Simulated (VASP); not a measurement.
A run of VASP 6.6.1 is set up as follows.

Contents of INCAR:

```
  PREC = Accurate
  ENCUT = 500
  EDIFF = 1E-6
  ISMEAR = 0
  SIGMA = 0.02
  LREAL = False
  LASPH = True
  NELM = 120
  ALGO = Normal
  ISIF = 2
  LWAVE = False
  LCHARG = False
  GGA = PE
  NBANDS = 16
  GGA_COMPAT = False
```

Contents of KPOINTS:

```
regular mesh
0
Gamma
  10 10 10
```

Contents of POSCAR:

```
InP
1.0
    0.0000000000      2.9799784697      2.9799784697
    2.9799784697      0.0000000000      2.9799784697
    2.9799784697      2.9799784697      0.0000000000
In P
1 1
Direct
    0.0000000000      0.0000000000      0.0000000000
    0.2500000000      0.2500000000      0.2500000000
```

Potentials or basis: VASP PAW PBE potentials, release 64 (In_d, P).

The run is started by

```console
$ cat potpaw_PBE.64/In_d/POTCAR potpaw_PBE.64/P/POTCAR > POTCAR
$ mpirun -np 1 vasp_std > vasp.out
```

(1) What does it give for the pressure?

(2) Predict the band gap on the k mesh.

## Answers

(1) -0.1 GPa.

(2) 0.44 eV.

Caveat: semilocal functionals underestimate gaps, and a narrow one can read as zero; spin-orbit coupling is left out, which moves the levels of the heavy elements.

Run time: the PBE single point behind this (2 atoms in its input) took 38 s of wall time on one MPI rank of Intel Xeon 8481C. The host was shared with other jobs, which can slow a run.
